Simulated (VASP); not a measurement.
Here is a VASP 6.6.1 calculation.

Contents of INCAR:

```
  ALGO = Normal
  EDIFF = 1E-6
  ENCUT = 520
  GGA = RP
  ISIF = 2
  ISMEAR = -1
  ISPIN = 2
  LASPH = T
  LCHARG = F
  LMAXMIX = 6
  LORBIT = 11
  LREAL = F
  LWAVE = F
  MAGMOM = 0 0 4 1 0 0 0 0 0 0
  NBANDS = 56
  NELM = 150
  PREC = Accurate
  SIGMA = 0.05
```

KPOINTS

```
k-points
0
Gamma
  6 6 6
```

The input POSCAR:

```
NaLaMnMoO6
1.0
    0.0000000000      3.8625900000      3.8625900000
    3.8625900000      0.0000000000      3.8625900000
    3.8625900000      3.8625900000      0.0000000000
Na La Mn Mo O
1 1 1 1 6
Direct
    0.2500000000      0.2500000000      0.2500000000
    0.7500000000      0.7500000000      0.7500000000
    0.5000000000      0.5000000000      0.5000000000
    0.0000000000      0.0000000000      0.0000000000
    0.7466200000      0.2533800000      0.2533800000
    0.2533800000      0.2533800000      0.7466200000
    0.2533800000      0.7466200000      0.2533800000
    0.7466200000      0.2533800000      0.7466200000
    0.7466200000      0.7466200000      0.2533800000
    0.2533800000      0.7466200000      0.7466200000
```

Potentials or basis: VASP PAW PBE potentials, release 64 (Na_pv, La, Mn_pv, Mo_sv, O).

Launch:

```sh
$ cat potpaw_PBE.64/Na_pv/POTCAR potpaw_PBE.64/La/POTCAR potpaw_PBE.64/Mn_pv/POTCAR potpaw_PBE.64/Mo_sv/POTCAR potpaw_PBE.64/O/POTCAR > POTCAR
$ mpirun -np 1 vasp_std > vasp.out
```

Problem. Estimate the pressure.

Solution. 4.9 GPa.

Problem. Estimate the net moment.

Solution. -1.18 μB per cell.

Problem. What does it give for the largest force?

Solution. 0.048 eV/Å.

Forces on the atoms (eV/Å):
```
Na   0.000  0.000  0.000
La   0.000  0.000  0.000
Mn   0.000  0.000  0.000
Mo   0.000  0.000  0.000
O   -0.048  0.000  0.000
O    0.000  0.000 -0.048
O    0.000 -0.048  0.000
O    0.000  0.048  0.000
O    0.000  0.000  0.048
O    0.048  0.000  0.000
```

Caveat: the cell stands under pressure; the PAW data sets were made with another functional, which shifts forces and pressure a little; a cell with one magnetic atom can't hold antiferromagnetic order, which such compounds often take.

Run time: the RPBE single point behind this (10 atoms in its input) took 10 min on one MPI rank of Intel Xeon 8481C. The host was shared with other jobs.
